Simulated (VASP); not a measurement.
# Mn3O (Pm-3m) in VASP: single point with PBE

Aim: the single point of Mn3O with PBE.

Program: VASP 6.6.1. These are calculated values, not measurements. Logs are shortened: lines on timing, memory, paths and dates and some standing lists are left out, and cuts for length are marked.

## 1. The cell of the first run

Symmetry: Pm-3m, No. 221, cubic system. The conventional cell has a = 3.572 Å, b = 3.572 Å, c = 3.572 Å, α = 90.00°, β = 90.00°, γ = 90.00°. Within 3.3 Å of Mn (site symmetry 4/mmm) lie 8 Mn at 2.53 Å and 4 O at 2.53 Å. Within 3.3 Å of O (site symmetry m-3m) lie 12 Mn at 2.53 Å.

## 2. Single point, PBE, collinear spin, ferromagnetic start

File INCAR:

```
SYSTEM = Mn3O
  ALGO = Normal
  EDIFF = 1E-6
  ENCUT = 600
  GGA = PE
  GGA_COMPAT = .FALSE.
  ISIF = 2
  ISMEAR = 0
  ISPIN = 2
  LASPH = .TRUE.
  LCHARG = .TRUE.
  LELF = .TRUE.
  LMAXMIX = 4
  LORBIT = 11
  LREAL = .FALSE.
  LVHAR = .TRUE.
  LWAVE = .FALSE.
  MAGMOM = 4 4 4 0
  NBANDS = 34
  NELM = 200
  PREC = Accurate
  SIGMA = 0.1
```

File KPOINTS:

```
k-points
0
G
  6 6 6
  0 0 0
```

File POSCAR:

```
Mn3O
1.0
    3.5717365912      0.0000000000      0.0000000000
    0.0000000000      3.5717365912      0.0000000000
    0.0000000000      0.0000000000      3.5717365912
Mn O
3 1
Direct
    0.0000000000      0.5000000000      0.5000000000
    0.5000000000      0.0000000000      0.5000000000
    0.5000000000      0.5000000000      0.0000000000
    0.0000000000      0.0000000000      0.0000000000
```

Potentials or basis: VASP PAW PBE potentials, release 64 (Mn_pv, O).

Launch:

```console
$ cat potpaw_PBE.64/Mn_pv/POTCAR potpaw_PBE.64/O/POTCAR > POTCAR
$ mpirun -np 1 vasp_std > vasp.out
```

OUTCAR:

```text
SYSTEM = Mn3O
   EDIFF = 1E-6
   ENCUT = 600
   GGA = PE
   ISIF = 2
   ISMEAR = 0
   ISPIN = 2
   LASPH = .TRUE.
   LORBIT = 11
   LREAL = .FALSE.
   NELM = 200
   PREC = Accurate

 ion  position               nearest neighbor table
   1  0.000  0.500  0.500-   2 2.53   3 2.53   4 2.53   3 2.53   4 2.53   2 2.53   4 2.53   4 2.53
                             2 2.53   3 2.53   3 2.53   2 2.53
   2  0.500  0.000  0.500-   1 2.53   3 2.53   4 2.53   3 2.53   4 2.53   1 2.53   3 2.53   3 2.53
                             1 2.53   4 2.53   4 2.53   1 2.53
   3  0.500  0.500  0.000-   1 2.53   2 2.53   4 2.53   1 2.53   2 2.53   2 2.53   4 2.53   2 2.53
                             1 2.53   4 2.53   1 2.53   4 2.53
   4  0.000  0.000  0.000-   1 2.53   2 2.53   3 2.53   1 2.53   2 2.53   1 2.53   3 2.53   1 2.53
                             2 2.53   3 2.53   2 2.53   3 2.53

  LATTYP: Found a simple cubic cell.
 ALAT       =     3.5717365912

  Lattice vectors:

 A1 = (   3.5717365912,   0.0000000000,   0.0000000000)
 A2 = (   0.0000000000,   3.5717365912,   0.0000000000)
 A3 = (   0.0000000000,   0.0000000000,   3.5717365912)

Analysis of symmetry for initial positions (statically):
=====================================================================
 Subroutine PRICEL returns:
 Original cell was already a primitive cell.

 Routine SETGRP: Setting up the symmetry group for a
 simple cubic supercell.

 Subroutine GETGRP returns: Found 48 space group operations
 (whereof 48 operations were pure point group operations)
 out of a pool of 48 trial point group operations.

The static configuration has the point symmetry O_h .

Analysis of symmetry for dynamics (positions and initial velocities):
=====================================================================
 Subroutine PRICEL returns:
 Original cell was already a primitive cell.

 Routine SETGRP: Setting up the symmetry group for a
 simple cubic supercell.

 Subroutine GETGRP returns: Found 48 space group operations
 (whereof 48 operations were pure point group operations)
 out of a pool of 48 trial point group operations.

The dynamic configuration has the point symmetry O_h .

Analysis of structural, dynamic, and magnetic symmetry:
=====================================================================
 Subroutine PRICEL returns:
 Original cell was already a primitive cell.

 Routine SETGRP: Setting up the symmetry group for a
[... 131 lines left out ...]
   LHFCALC =     F    Hartree Fock is set to
   AEXX    =    0.0000 exact exchange contribution
   IVDW    =     0    specifies the selected vdW correction
   LEPSILON=     F    determine dielectric tensor
   LRPA    =     F    only Hartree local field effects (RPA)
 spin polarized calculation
 Gauss-broadening in eV      SIGMA  =   0.10
  energy-cutoff  :      600.00
  volume of cell :       45.57
 maximum number of plane-waves:      1568
 NGX is ok and might be reduce to    30

 number of electron      45.0000000 magnetization      12.0000000

 number of electron      45.0000015 magnetization       6.7069749

 Free energy of the ion-electron system (eV)
  ---------------------------------------------------
  ext. energy  EPLUGINS =         0.00000000
  ---------------------------------------------------
  free energy    TOTEN  =       -29.75687663 eV

  energy without entropy =      -29.73267670  energy(sigma->0) =      -29.74477667

 E-fermi :   8.2348     XC(G=0): -12.7626

 val. band max:        8.2325779366   @ k =   0.5000   0.3333   0.0000
 cond. band min:       8.2387753203   @ k =   0.3333   0.1667   0.1667
 fundamental gap:      0.0061973837
 Fermi energy:         8.2347973303

 spin component 1

 k-point     1 :       0.0000    0.0000    0.0000
  band No.  band energies     occupation
      1     -40.6390      1.00000
      2     -40.6390      1.00000
      3     -40.6390      1.00000
      4     -40.4313      1.00000
      5     -40.4313      1.00000
      6     -40.4313      1.00000
[... 729 lines left out ...]
     33      15.0222      0.00000
     34      15.0222      0.00000
 Fermi energy:         8.2347973303

 spin component 2

 k-point     1 :       0.0000    0.0000    0.0000
  band No.  band energies     occupation
      1     -38.4473      1.00000
      2     -38.4473      1.00000
      3     -38.4473      1.00000
      4     -38.0477      1.00000
      5     -38.0477      1.00000
      6     -38.0477      1.00000
[... 729 lines left out ...]
     33      16.2841      0.00000
     34      16.2841      0.00000

------------------------ aborting loop because EDIFF is reached ----------------------------------------

  FORCE on cell =-STRESS in cart. coord.  units (eV):
  Direction    XX          YY          ZZ          XY          YZ          ZX
  --------------------------------------------------------------------------------------
  -------------------------------------------------------------------------------------
  Total       -1.8242318     -1.8242318     -1.8242318     -0.0000000     -0.0000000     -0.0000000
  in kB      -64.1434521    -64.1434521    -64.1434521     -0.0000000     -0.0000000     -0.0000000
  external PRESSURE =     -64.1434521 kB  Pullay stress =       0.0000000 kB

 VOLUME and BASIS-vectors are now :
 -----------------------------------------------------------------------------
  energy-cutoff  :      600.00
  volume of cell :       45.57
      direct lattice vectors                 reciprocal lattice vectors
     3.571736591  0.000000000  0.000000000     0.279975853  0.000000000  0.000000000
     0.000000000  3.571736591  0.000000000     0.000000000  0.279975853  0.000000000
     0.000000000  0.000000000  3.571736591     0.000000000  0.000000000  0.279975853

 POSITION                                       TOTAL-FORCE (eV/Angst)
 -----------------------------------------------------------------------------------
      0.00000      1.78587      1.78587         0.000000      0.000000      0.000000
      1.78587      0.00000      1.78587         0.000000      0.000000      0.000000
      1.78587      1.78587      0.00000         0.000000      0.000000      0.000000
      0.00000      0.00000      0.00000         0.000000      0.000000      0.000000
 -----------------------------------------------------------------------------------
    total drift:                                0.000000      0.000000     -0.000000

  FREE ENERGIE OF THE ION-ELECTRON SYSTEM (eV)
  ---------------------------------------------------
  free  energy   TOTEN  =       -29.7568766341 eV

  energy  without entropy=      -29.7326766991  energy(sigma->0) =      -29.74477667

 total charge

# of ion       s       p       d       tot
------------------------------------------
    1        0.332   6.229   5.171  11.732
    2        0.332   6.229   5.171  11.732
    3        0.332   6.229   5.171  11.732
    4        1.606   3.183   0.000   4.788
--------------------------------------------------
tot          2.601  21.869  15.514  39.983

 magnetization (x)

# of ion       s       p       d       tot
------------------------------------------
    1        0.002   0.008   2.094   2.105
    2        0.002   0.008   2.094   2.105
    3        0.002   0.008   2.094   2.105
    4        0.028   0.138   0.000   0.166
--------------------------------------------------
tot          0.034   0.163   6.283   6.480
```

OSZICAR:

```text
N       E                     dE             d eps       ncg     rms          rms(c)
DAV:   1     0.562399911492E+03    0.56240E+03   -0.27493E+04  2720   0.192E+03
DAV:   2     0.849796033865E+01   -0.55390E+03   -0.52419E+03  2730   0.532E+02
DAV:   3    -0.308980941379E+02   -0.39396E+02   -0.37543E+02  2966   0.146E+02
DAV:   4    -0.319364855347E+02   -0.10384E+01   -0.10294E+01  2856   0.230E+01
DAV:   5    -0.319471788631E+02   -0.10693E-01   -0.10693E-01  2796   0.264E+00    0.213E+01
DAV:   6    -0.328523595303E+02   -0.90518E+00   -0.25365E+01  3366   0.468E+01    0.197E+01
DAV:   7    -0.297214466733E+02    0.31309E+01   -0.20846E+01  3342   0.249E+01    0.543E+00
DAV:   8    -0.297227730548E+02   -0.13264E-02   -0.13784E+00  2754   0.715E+00    0.287E+00
DAV:   9    -0.297495778511E+02   -0.26805E-01   -0.10856E-01  2798   0.233E+00    0.156E+00
DAV:  10    -0.297567093360E+02   -0.71315E-02   -0.18352E-02  2892   0.849E-01    0.603E-01
DAV:  11    -0.297566564023E+02    0.52934E-04   -0.18546E-03  2808   0.311E-01    0.271E-01
DAV:  12    -0.297568359524E+02   -0.17955E-03   -0.68607E-04  3138   0.214E-01    0.935E-02
DAV:  13    -0.297568595172E+02   -0.23565E-04   -0.12790E-04  2810   0.944E-02    0.371E-02
DAV:  14    -0.297568774987E+02   -0.17981E-04   -0.19493E-05  2774   0.342E-02    0.110E-02
DAV:  15    -0.297568766341E+02    0.86452E-06   -0.22874E-06  2080   0.111E-02
   1 F= -.29756877E+02 E0= -.29744777E+02  d E =-.241999E-01  mag=     6.7070
```

Wall time 1.8 min (1 thread of Intel Xeon (Emerald Rapids), shared host); peak memory 0.21 GiB.

What came out:

| Quantity | Value |
| --- | --- |
| Free energy | -29.7569 eV |
| Pressure | -6.4 GPa |
| Net moment | 6.71 μB per cell |
| Site moments | Mn +2.10; O +0.17 μB |
| Valence electrons inside the program's atomic spheres | Mn 11.73; O 4.79 |

Caveat: the cell stands under tension; the run started ferromagnetic, and an antiferromagnetic order may lie lower in energy. With open d or f shells a metallic result of PBE can be an artefact of self-interaction; +U or a hybrid may open a gap.
